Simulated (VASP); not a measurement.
**B2SbAs: single point with LDA**

Crystal: B2SbAs.

```xyz
4
Lattice="1.7774 1.0262 5.8121 -1.7774 1.0262 5.8121 0.0000 -2.0524 5.8121" Properties=species:S:1:pos:R:3 pbc="T T T"
As    0.0000    0.0000    0.0231
Sb    0.0000    0.0000    8.7052
B     0.0000    0.0000   10.9847
B     0.0000    0.0000    2.0822
```

```
Program                : VASP 6.6.1
Task                   : single point
Functional             : LDA
Potentials or basis    : VASP PAW LDA potentials, release 64 (As, Sb, B)
Cutoff                 : 500 eV
k mesh                 : 4 × 4 × 4
Occupations            : gaussian, width 0.01 eV
Spin                   : no spin polarisation
Dipole correction      : no
Further INCAR settings : ALGO = Normal; EDIFF = 1e-06; NBANDS = 16
```

- Pressure: -3.2 GPa
- Largest force: 0.074 eV/Å
- Band gap on the k mesh: 0.79 eV (least direct gap 1.39 eV)

Forces on the atoms (eV/Å):
```
As   0.000  0.000 -0.011
Sb   0.000  0.000 -0.011
B    0.000  0.000  0.074
B    0.000  0.000 -0.051
```

Stress tensor (GPa, compression positive):
```
-2.64  0.00  0.00
 0.00 -2.64  0.00
 0.00  0.00 -4.30
```

Levels at points of the mesh, in eV from the valence-band top:
```csv
k point,band 5,band 6,band 7,band 8,band 9,band 10,band 11,band 12
"(0.00, 0.00, 0.00)",-2.09,-0.31,0.00,0.00,1.39,2.78,2.78,2.84
"(0.50, 0.00, 0.00)",-4.87,-4.49,-3.56,-2.74,1.41,2.26,4.66,4.99
"(0.50, 0.50, 0.00)",-4.09,-4.09,-1.90,-1.79,0.79,0.97,2.07,4.15
"(0.50, 0.50, 0.50)",-1.81,-1.81,-0.73,-0.73,1.41,3.05,3.68,3.68
```

Run time: 36 s on 1 thread of Intel Xeon 8481C, on a shared host, peak memory 0.25 GiB.

Caveat: the k points lie up to 0.52 Å⁻¹ apart; semilocal functionals underestimate gaps, and a narrow one can read as zero; spin-orbit coupling is left out, which moves the levels of the heavy elements. A k mesh can miss the band edges.
